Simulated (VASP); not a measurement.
# Cs (P6_3/mmc) in VASP: notebook

The runs below take Cs through single point, with BLYP.

Everything below comes from runs of VASP 6.6.1. Logs are shortened: lines on timing, memory, paths and dates and some standing lists are left out, and cuts for length are marked.

### 1 The cell of the first run

The structure is hexagonal, space group P6_3/mmc (No. 194). The conventional cell has a = 5.604 Å, b = 5.604 Å, c = 18.354 Å, α = 90.00°, β = 90.00°, γ = 120.00°.

This isn't the form of Cs at room conditions, which is bcc.

### 2 Single point, BLYP (124.82 Å³/atom)

INCAR reads:

```
AGGAC    = 1.0          
AGGAX    = 1.0          
ALDAC    = 0.0          
ALDAX    = 1.0          
ALGO     = Normal         # electronic algorithm
EDIFF    = 1E-6           # SCF threshold, eV
ENCUT    = 520            # plane-wave cutoff, eV
GGA      = B5             # functional
ISIF     = 2              # what is computed and relaxed
ISMEAR   = -1             # smearing method
LASPH    = T              # aspherical terms in the spheres
LCHARG   = F              # write CHGCAR
LREAL    = F              # projectors in reciprocal space
LWAVE    = F              # write WAVECAR
NBANDS   = 26             # bands
NELM     = 60             # most SCF steps
PREC     = Accurate       # precision mode
SIGMA    = 0.1            # smearing width, eV
```

KPOINTS reads:

```
k-points
0
Gamma
  8 8 2
```

POSCAR reads:

```
Cs
1.0
    5.6044881996      0.0000000000      0.0000000000
   -2.8022440998      4.8536291561      0.0000000000
    0.0000000000      0.0000000000     18.3543304739
Cs
4
Direct
    1.0000000000      0.0000000000      0.0000000000
    0.0000000000      0.0000000000      0.5000000000
    0.3333333333      0.6666666667      0.2500000000
    0.6666666667      0.3333333333      0.7500000000
```

Potentials or basis: VASP PAW PBE potentials, release 64 (Cs_sv).

Run with:

```
> cat potpaw_PBE.64/Cs_sv/POTCAR > POTCAR
> mpirun -np 1 vasp_std > vasp.out
```

OUTCAR:

```text
EDIFF = 1E-6
   ENCUT = 520
   GGA = B5
   ISIF = 2
   ISMEAR = -1
   LASPH = T
   LREAL = F
   NELM = 60
   PREC = Accurate

 ion  position               nearest neighbor table
   1  0.000  0.000  0.000-
   2  0.000  0.000  0.500-
   3  0.333  0.667  0.250-
   4  0.667  0.333  0.750-

  LATTYP: Found a hexagonal cell.
 ALAT       =     5.6044881996
 C/A-ratio  =     3.2749342706

  Lattice vectors:

 A1 = (   5.6044881996,   0.0000000000,   0.0000000000)
 A2 = (  -2.8022440998,   4.8536291561,   0.0000000000)
 A3 = (   0.0000000000,   0.0000000000,  18.3543304739)

Analysis of symmetry for initial positions (statically):
=====================================================================
 Subroutine PRICEL returns:
 Original cell was already a primitive cell.

 Routine SETGRP: Setting up the symmetry group for a
 hexagonal supercell.

 Subroutine GETGRP returns: Found 24 space group operations
 (whereof 12 operations were pure point group operations)
 out of a pool of 24 trial point group operations.

The static configuration has the point symmetry D_3d.
 The point group associated with its full space group is D_6h.

Analysis of symmetry for dynamics (positions and initial velocities):
=====================================================================
 Subroutine PRICEL returns:
 Original cell was already a primitive cell.

 Routine SETGRP: Setting up the symmetry group for a
 hexagonal supercell.

 Subroutine GETGRP returns: Found 24 space group operations
 (whereof 12 operations were pure point group operations)
 out of a pool of 24 trial point group operations.

The dynamic configuration has the point symmetry D_3d.
 The point group associated with its full space group is D_6h.

 Subroutine INISYM returns: Found 24 space group operations
 (whereof 12 operations are pure point group operations),
 and found     1 'primitive' translations

----------------------------------------------------------------------------------------

                                     Primitive cell

  volume of cell :     499.2765

  direct lattice vectors                    reciprocal lattice vectors
     5.604488200  0.000000000  0.000000000     0.178428425  0.103015699  0.000000000
    -2.802244100  4.853629156  0.000000000     0.000000000  0.206031398  0.000000000
     0.000000000  0.000000000 18.354330474     0.000000000  0.000000000  0.054483055

  length of vectors
     5.604488200  5.604488200 18.354330474     0.206031398  0.206031398  0.054483055

  position of ions in fractional coordinates (direct lattice)
     0.000000000  0.000000000  0.000000000
     0.000000000  0.000000000  0.500000000
     0.333333333  0.666666667  0.250000000
     0.666666667  0.333333333  0.750000000

  ion indices of the primitive-cell ions
   primitive index   ion index
                 1           1
                 2           2
                 3           3
                 4           4

----------------------------------------------------------------------------------------

 KPOINTS: k-points

Automatic generation of k-mesh.
 Grid dimensions read from file:
 generate k-points for:    8    8    2

 Generating k-lattice:

  Cartesian coordinates                     Fractional coordinates (reciprocal lattice)
     0.022303553  0.012876962  0.000000000     0.125000000  0.000000000  0.000000000
     0.000000000  0.025753925  0.000000000     0.000000000  0.125000000  0.000000000
     0.000000000  0.000000000  0.027241528     0.000000000  0.000000000  0.500000000

  Length of vectors
     0.025753925  0.025753925  0.027241528

  Shift w.r.t. Gamma in fractional coordinates (k-lattice)
     0.000000000  0.000000000  0.000000000

 Subroutine IBZKPT returns following result:
 ===========================================

 Found     20 irreducible k-points:

 Following reciprocal coordinates:
            Coordinates               Weight
  0.000000  0.000000  0.000000      1.000000
  0.125000 -0.000000  0.000000      6.000000
  0.250000 -0.000000  0.000000      6.000000
  0.375000  0.000000  0.000000      6.000000
  0.500000 -0.000000  0.000000      3.000000
  0.125000  0.125000  0.000000      6.000000
[... 12 lines left out ...]
  0.250000  0.250000  0.500000      6.000000
  0.375000  0.250000  0.500000      6.000000
   k-points           NKPTS =     20   k-points in BZ     NKDIM =     20   number of bands    NBANDS=     26
   number of dos      NEDOS =    301   number of ions     NIONS =      4
   total plane-waves  NPLWV = 246960
   dimension x,y,z NGX =    42 NGY =   42 NGZ =  140
   dimension x,y,z NGXF=    84 NGYF=   84 NGZF=  280
   ions per type =               4
   NGX,Y,Z   is equivalent  to a cutoff of  12.46, 12.46, 12.68 a.u.
   NGXF,Y,Z  is equivalent  to a cutoff of  24.92, 24.92, 25.36 a.u.
 SYSTEM =  unknown system
   PREC   = accura    normal or accurate (medium, high low for compatibility)
   ISTART =      0    job   : 0-new  1-cont  2-samecut
   ICHARG =      2    charge: 1-file 2-atom 10-const
   ISPIN  =      1    spin polarized calculation?
   LNONCOLLINEAR =      F non collinear calculations
   LSORBIT =      F    spin-orbit coupling
   LASPH  =      T    aspherical Exc in radial PAW
   ENCUT  =  520.0 eV  38.22 Ry    6.18 a.u.  10.42 10.42 34.13*2*pi/ulx,y,z
   NELM   =     60;   NELMIN=  2; NELMDL= -5     # of ELM steps
   EDIFF  = 0.1E-05   stopping-criterion for ELM
   LREAL  =      F    real-space projection
   EDIFFG = 0.1E-04   stopping-criterion for IOM
   NSW    =      0    number of steps for IOM
   IBRION =     -1    ionic relax: 0-MD 1-quasi-New 2-CG
   NFREE  =      0    steps in history (QN), initial steepest desc. (CG)
   ISIF   =      2    stress and relaxation
   ISYM   =      2    0-nonsym 1-usesym 2-fastsym
   POTIM  = 0.5000    time-step for ionic-motion
   TEBEG  =    0.0;   TEEND  =   0.0 temperature during run
   PSTRESS=    0.0 pullay stress
   NELECT =      36.0000    total number of electrons
   NUPDOWN=      -1.0000    fix difference up-down
   EMIN   =  10.00;   EMAX   =-10.00  energy-range for DOS
   EFERMI =   0.00;   METHOD = LEGACY
   ISMEAR =    -1;   SIGMA  =   0.10  broadening in eV -4-tet -1-fermi 0-gaus
   EFERMI_NEDOS =   21; number of points for ismear=-14 and -15
   IALGO  =     38    algorithm
   IMIX   =      4    mixing-type and parameters
     AMIX     =   0.40;   BMIX     =  1.00
     AMIX_MAG =   1.60;   BMIX_MAG =  1.00
  volume/ion in A,a.u.               =     124.82       842.32
  Fermi-wavevector in a.u.,A,eV,Ry     =   0.681389  1.287639  6.317067  0.464291
  Thomas-Fermi vector in A             =   1.760158
   LORBIT       =      0    0 simple, 1 ext, 2 COOP (PROOUT), +10 PAW based schemes
   GGA     = B5    functional components
   LHFCALC =     F    Hartree Fock is set to
   AEXX    =    0.0000 exact exchange contribution
   IVDW    =     0    specifies the selected vdW correction
   LEPSILON=     F    determine dielectric tensor
   LRPA    =     F    only Hartree local field effects (RPA)
 non-spin polarized calculation
  energy-cutoff  :      520.00
  volume of cell :      499.28
 maximum number of plane-waves:     13520
 NGX is ok and might be reduce to    42

 number of electron      35.9999997 magnetization

 Free energy of the ion-electron system (eV)
  ---------------------------------------------------
  ext. energy  EPLUGINS =         0.00000000
  ---------------------------------------------------
  free energy    TOTEN  =        -2.18003584 eV

  energy without entropy =       -2.01345821  energy(sigma->0) =       -2.09674703

 E-fermi :   0.6777     XC(G=0):  -4.7851

 val. band max:        0.6462362109   @ k =   0.3750   0.1250   0.5000
 cond. band min:       0.7027312069   @ k =   0.5000  -0.0000   0.5000
 fundamental gap:      0.0564949961
 Fermi energy:         0.6777056836

 k-point     1 :       0.0000    0.0000    0.0000
  band No.  band energies     occupation
      1     -23.2996      2.00000
      2     -23.2979      2.00000
      3     -23.2972      2.00000
      4     -23.2955      2.00000
      5     -10.1995      2.00000
      6     -10.1500      2.00000
[... 18 lines left out ...]
     25       2.8181      0.00000
     26       2.8649      0.00000

 k-point     2 :       0.1250   -0.0000    0.0000
  band No.  band energies     occupation
      1     -23.2991      2.00000
      2     -23.2975      2.00000
      3     -23.2968      2.00000
      4     -23.2952      2.00000
      5     -10.1946      2.00000
      6     -10.1517      2.00000
[... 18 lines left out ...]
     25       2.6434      0.00000
     26       2.6705      0.00000

 k-point     3 :       0.2500   -0.0000    0.0000
  band No.  band energies     occupation
      1     -23.2977      2.00000
      2     -23.2965      2.00000
      3     -23.2958      2.00000
      4     -23.2946      2.00000
      5     -10.1819      2.00000
      6     -10.1643      2.00000
[... 18 lines left out ...]
     25       2.2497      0.00000
     26       2.2816      0.00000

 k-point     4 :       0.3750    0.0000    0.0000
  band No.  band energies     occupation
      1     -23.2963      2.00000
      2     -23.2956      2.00000
      3     -23.2948      2.00000
      4     -23.2941      2.00000
      5     -10.1882      2.00000
      6     -10.1874      2.00000
[... 18 lines left out ...]
     25       2.1387      0.00000
     26       2.1858      0.00000
[... 380 lines left out ...]
      1     -23.2954      2.00000
      2     -23.2954      2.00000
      3     -23.2942      2.00000
      4     -23.2942      2.00000
      5     -10.1884      2.00000
      6     -10.1884      2.00000
[... 18 lines left out ...]
     25       2.0848      0.00000
     26       2.0848      0.00000

 k-point    19 :       0.2500    0.2500    0.5000
  band No.  band energies     occupation
      1     -23.2954      2.00000
      2     -23.2954      2.00000
      3     -23.2942      2.00000
      4     -23.2942      2.00000
      5     -10.1785      2.00000
      6     -10.1785      2.00000
[... 18 lines left out ...]
     25       2.1254      0.00000
     26       2.1262      0.00000

 k-point    20 :       0.3750    0.2500    0.5000
  band No.  band energies     occupation
      1     -23.2949      2.00000
      2     -23.2949      2.00000
      3     -23.2941      2.00000
      4     -23.2941      2.00000
      5     -10.1812      2.00000
      6     -10.1812      2.00000
[... 18 lines left out ...]
     25       1.9510      0.00001
     26       1.9510      0.00001

------------------------ aborting loop because EDIFF is reached ----------------------------------------

  FORCE on cell =-STRESS in cart. coord.  units (eV):
  Direction    XX          YY          ZZ          XY          YZ          ZX
  --------------------------------------------------------------------------------------
  -------------------------------------------------------------------------------------
  Total        0.0334568      0.0334568     -0.0196234     -0.0000000      0.0000000      0.0000000
  in kB        0.1073627      0.1073627     -0.0629716     -0.0000000      0.0000000      0.0000000
  external PRESSURE =       0.0505846 kB  Pullay stress =       0.0000000 kB

 VOLUME and BASIS-vectors are now :
 -----------------------------------------------------------------------------
  energy-cutoff  :      520.00
  volume of cell :      499.28
      direct lattice vectors                 reciprocal lattice vectors
     5.604488200  0.000000000  0.000000000     0.178428425  0.103015699  0.000000000
    -2.802244100  4.853629156  0.000000000     0.000000000  0.206031398  0.000000000
     0.000000000  0.000000000 18.354330474     0.000000000  0.000000000  0.054483055

 POSITION                                       TOTAL-FORCE (eV/Angst)
 -----------------------------------------------------------------------------------
      0.00000      0.00000      0.00000        -0.000000      0.000000      0.000000
      0.00000      0.00000      9.17717        -0.000000      0.000000      0.000000
     -0.00000      3.23575      4.58858         0.000000     -0.000000     -0.000000
      2.80224      1.61788     13.76575        -0.000000      0.000000      0.000000
 -----------------------------------------------------------------------------------
    total drift:                               -0.000000      0.000000     -0.000000

  FREE ENERGIE OF THE ION-ELECTRON SYSTEM (eV)
  ---------------------------------------------------
  free  energy   TOTEN  =        -2.1800358422 eV

  energy  without entropy=       -2.0134582112  energy(sigma->0) =       -2.09674703
```

Run time: 2.7 min. Hardware: 1 thread of Intel Xeon 6975P-C (Granite Rapids), shared host; peak memory 0.6 GiB.

What came out:

| Property | Result |
| --- | --- |
| Free energy | -2.1800 eV |
| Pressure | 0.0 GPa |
| Band gap on the k mesh | zero (bands 18 and 19 overlap by 1.51 eV) |

Levels at points of the mesh, in eV from the Fermi level:
```csv
k point,band 16,band 17,band 18,band 19,band 20,band 21
"(0.00, 0.00, 0.00)",-10.78,-1.57,-1.00,-1.00,-0.07,0.86
"(0.50, 0.00, 0.00)",-10.79,-0.05,0.18,0.22,0.39,0.86
"(0.00, 0.00, 0.50)",-10.78,-1.42,-1.42,-0.43,-0.43,1.12
"(0.50, 0.00, 0.50)",-10.79,0.02,0.02,0.34,0.34,0.88
```

Caveat: the PAW data sets were made with another functional, which shifts forces and pressure a little; spin-orbit coupling is left out, which moves the levels of the heavy elements.

### 3 Single point, BLYP (129.81 Å³/atom)

This run uses another cell than the first one, of 129.81 Å³/atom.

INCAR reads:

```
PREC = Accurate ; ENCUT = 520
EDIFF = 1E-6 ; ISMEAR = -1
SIGMA = 0.1 ; LREAL = F
LASPH = T ; NELM = 80
ALGO = Normal ; ISIF = 2
LWAVE = F ; LCHARG = F
GGA = B5 ; ALDAX = 1.0
AGGAX = 1.0 ; AGGAC = 1.0
ALDAC = 0.0 ; NBANDS = 26
```

KPOINTS reads:

```
regular mesh
0
Gamma
  8 8 2
```

POSCAR reads:

```
Cs
1.0
    5.6782399230      0.0000000000      0.0000000000
   -2.8391199615      4.9175000221      0.0000000000
    0.0000000000      0.0000000000     18.5958625204
Cs
4
Direct
    1.0000000000      0.0000000000      0.0000000000
    0.0000000000      0.0000000000      0.5000000000
    0.3333333333      0.6666666667      0.2500000000
    0.6666666667      0.3333333333      0.7500000000
```

Potentials or basis: VASP PAW PBE potentials, release 64 (Cs_sv).

Run with:

```
> cat potpaw_PBE.64/Cs_sv/POTCAR > POTCAR
> mpirun -np 1 vasp_std > vasp.out
```

It took 2.7 min on 1 thread of Intel Xeon 6975P-C (Granite Rapids), shared host; peak memory 0.61 GiB.

It converged, with:

* Free energy: -2.1780 eV
* Pressure: -0.1 GPa
* Band gap on the k mesh: zero (bands 18 and 19 overlap by 1.48 eV)

Levels at points of the mesh, in eV from the Fermi level:
```tsv
k point	band 16	band 17	band 18	band 19	band 20	band 21
(0.00, 0.00, 0.00)	-10.80	-1.53	-0.98	-0.98	-0.06	0.83
(0.50, 0.00, 0.00)	-10.81	-0.05	0.19	0.21	0.40	0.86
(0.00, 0.00, 0.50)	-10.80	-1.39	-1.39	-0.42	-0.42	1.10
(0.50, 0.00, 0.50)	-10.81	0.03	0.03	0.35	0.35	0.88
```

Caveat: the PAW data sets were made with another functional, which shifts forces and pressure a little; spin-orbit coupling is left out, which moves the levels of the heavy elements.

(Continued in part 2 of 2.)

The gap in the log of VASP goes by the Fermi energy; the results here count the filled bands.